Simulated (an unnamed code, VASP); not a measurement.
# Two plane-wave programs on Sn

```
Sn
1.0
    -1.44157    1.89798    1.89798
     1.89798   -1.44157    1.89798
     1.89798    1.89798   -1.44157
Sn
1
Direct
  0.00000 0.00000 0.00000
```

Alike in both runs: task single point; functional PBEsol; k mesh 24 × 24 × 24; occupations gaussian, width 0.15 eV; no spin polarisation.

|  | VASP | unnamed code |
| --- | --- | --- |
| version | VASP 6.6.1 | unnamed code |
| potentials or method | VASP PAW PBE potentials, release 64 (Sn_d) | scalar-relativistic, plane waves, PAW |
| plane-wave cutoff (eV) | 520 | 420 |
| valence electrons in the cell | 14 | 14 |

```csv
,VASP,unnamed code,unnamed code less VASP
gap on the k mesh at the Fermi level (eV),none,none,-
pressure (GPa),2.5,2.5,+0.05
```

VASP's potentials were made for PBE, not for PBEsol. A gap of «none» marks a metal or a gap that the smearing closes.

Time and hardware:

- unnamed code: 27 s of wall time on 1 thread of an Arm Neoverse V1, started by `dft run input.yaml --threads 1 --pin off --max-ram 2560MiB --backend cpu --events-out ev --progress --plain --runs-dir out`.

Each time is that of a single run on a shared host, so it is rough. A run may also have computed things that aren't shown. The unnamed code was a development build. These times show the scale of the cost.
